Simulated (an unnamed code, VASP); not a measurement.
# One calculation of Li2O, two programs

The input INCAR:

```
SYSTEM = Li2O
PREC = Accurate
ENCUT = 750
EDIFF = 1E-6
ISMEAR = 0
SIGMA = 0.05
LREAL = .FALSE.
LASPH = .TRUE.
NELM = 120
ALGO = Normal
ISIF = 2
LWAVE = .FALSE.
LCHARG = .FALSE.
GGA = PE
NBANDS = 13
GGA_COMPAT = .FALSE.
```

File KPOINTS:

```
Automatic mesh
0
G
  10 10 10
  0 0 0
```

Contents of POSCAR:

```
Li2O
1.0
    0.0000000000      2.3411409181      2.2474952814
    2.3411409181      0.0000000000      2.2474952814
    2.3411409181      2.3411409181      0.0000000000
Li O
2 1
Direct
    0.2500000000      0.2500000000      0.2500000000
    0.7500000000      0.7500000000      0.7500000000
    0.0000000000      0.0000000000      0.0000000000
```

Input for the unnamed code:

```yaml
crystal:
  lattice:
    - [0.0, 2.3411409181, 2.2474952814]
    - [2.3411409181, 0.0, 2.2474952814]
    - [2.3411409181, 2.3411409181, 0.0]
  atoms:
    - { symbol: Li, position: [0.25, 0.25, 0.25] }
    - { symbol: Li, position: [0.75, 0.75, 0.75] }
    - { symbol: O, position: [0.0, 0.0, 0.0] }
basis:
  ecutwfc: 420
kpoints:
  mp_grid: { grid: [10, 10, 10] }
hamiltonian:
  xc: pbe
scf:
  occupations: { method: gaussian, width: 0.05 }
output:
  forces: true
  stress: true
  eigenvalues: true
```

Alike in both runs: task single point; functional PBE; k mesh 10 × 10 × 10; occupations gaussian, width 0.05 eV; no spin polarisation.

```csv
,VASP,unnamed code
version,VASP 6.6.1,unnamed code
potentials or method,"VASP PAW PBE potentials, release 64 (Li_sv, O)","scalar-relativistic, plane waves, PAW"
plane-wave cutoff (eV),750,420
valence electrons in the cell,12,12
```

The unnamed code gave:

| Item | Value |
| --- | --- |
| gap on the k mesh at the Fermi level (eV) | 4.84 |
| least direct gap on the mesh (eV) | 5.19 |
| pressure (GPa) | 0.4 |
| traceless stress, the component that is largest in VASP (GPa) | 4.91 |

**Question.** Which values does VASP return?

**Answer.** gap on the k mesh at the Fermi level (eV): 4.83; least direct gap on the mesh (eV): 5.19; pressure (GPa): 0.0; traceless stress, the component that is largest in VASP (GPa): 4.90.

How long it took:

- unnamed code: 2.4 s of wall time on 1 thread of an Arm Neoverse N1, started by `dft run input.yaml --threads 1 --pin off --max-ram 2560MiB --backend cpu --events-out ev --progress --plain --runs-dir out`.

Each time is that of a single run on a host shared with other jobs, which can slow it. A time includes anything else that the run computed. The unnamed code was a development build. These times show the scale of the cost.
